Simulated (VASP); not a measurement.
Here is a VASP 6.6.1 calculation.

Contents of INCAR:

```
  PREC = Accurate
  ENCUT = 520
  EDIFF = 1E-7
  ISMEAR = 0
  SIGMA = 0.1
  LREAL = False
  LASPH = True
  NELM = 60
  ALGO = Normal
  ISIF = 2
  LWAVE = False
  LCHARG = False
  GGA = PS
  NBANDS = 33
```

File KPOINTS:

```
regular mesh
0
Gamma
  12 12 12
```

File POSCAR:

```
TaN
1.0
    5.2050894132      0.0000000000      0.0000000000
   -2.6025447066      4.5077396608      0.0000000000
    0.0580717478      0.0000000000      2.9035873911
Ta N
3 3
Direct
    0.0000000000      0.0000000000      0.0000000000
    0.3334085897      0.6668171794      0.5000000000
    0.6665914103      0.3331828206      0.5000000000
    0.5000000000      0.0000000000      0.0000000000
    0.5000000000      0.5000000000      0.0000000000
    0.0000000000      0.5000000000      0.0000000000
```

Potentials or basis: VASP PAW PBE potentials, release 64 (Ta_pv, N).

Launch:

```console
$ cat potpaw_PBE.64/Ta_pv/POTCAR potpaw_PBE.64/N/POTCAR > POTCAR
$ mpirun -np 1 vasp_std > vasp.out
```

**Question.** Estimate the pressure.

**Answer.** 1.0 GPa.

**Question.** What does it give for the largest force?

**Answer.** 0.004 eV/Å.

**Question.** Predict the band gap on the k mesh.

**Answer.** Zero (bands 24 and 25 overlap by 2.19 eV).

Stress tensor (GPa, compression positive):
```
 0.83  0.00 -4.14
 0.00  0.89  0.00
-4.14  0.00  1.38
```

Caveat: the cell differs from its parent crystal (shear of c along a, cell held: +2.0 %, then relaxed in part); the PAW data sets were made with another functional, which shifts forces and pressure a little; spin-orbit coupling is left out, which moves the levels of the heavy elements.

Run time: the PBEsol single point behind this (6 atoms in its input) took 24 min of wall time on one MPI rank of Intel Xeon 8259CL. The host was shared with other jobs, which can slow a run.
